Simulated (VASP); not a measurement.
## AgBr: single point with SVWN5

The system is AgBr.

```xyz
2
Lattice="0.0000 2.8702 2.8702 2.8702 0.0000 2.8702 2.8702 2.8702 0.0000" Properties=species:S:1:pos:R:3 pbc="T T T"
Ag    0.0000    0.0000    0.0000
Br    2.8702    2.8702    2.8702
```

```json
{
 "Program": "VASP 6.6.1",
 "Task": "single point",
 "Functional": "SVWN5",
 "Potentials or basis": "VASP PAW PBE potentials, release 64 (Ag, Br)",
 "Cutoff": "500 eV",
 "k mesh": "8 × 8 × 8",
 "Occupations": "fermi-dirac, width 0.05 eV",
 "Spin": "no spin polarisation",
 "Dipole correction": "no",
 "Further INCAR settings": "ALGO = Normal; EDIFF = 1e-06; NBANDS = 16"
}
```

* Pressure: -4.3 GPa
* Band gap on the k mesh: 0.38 eV (least direct gap 2.31 eV)

Levels at points of the mesh, in eV from the valence-band top:
| k point | band 7 | band 8 | band 9 | band 10 | band 11 | band 12 |
| --- | --- | --- | --- | --- | --- | --- |
| (0.00, 0.00, 0.00) | -1.93 | -1.93 | -1.93 | 0.38 | 9.85 | 9.85 |
| (0.50, 0.00, 0.00) | -2.20 | 0.00 | 0.00 | 3.50 | 6.38 | 6.58 |
| (0.50, 0.50, 0.00) | -2.44 | -2.44 | -2.35 | 1.34 | 6.93 | 8.84 |

It took 34 s on 1 thread of Intel Xeon 8259CL (shared host), peak memory 0.16 GiB.

Caveat: the cell stands under tension; semilocal functionals underestimate gaps, and a narrow one can read as zero; the PAW data sets were made with another functional, which shifts forces and pressure a little. A k mesh can miss the band edges.
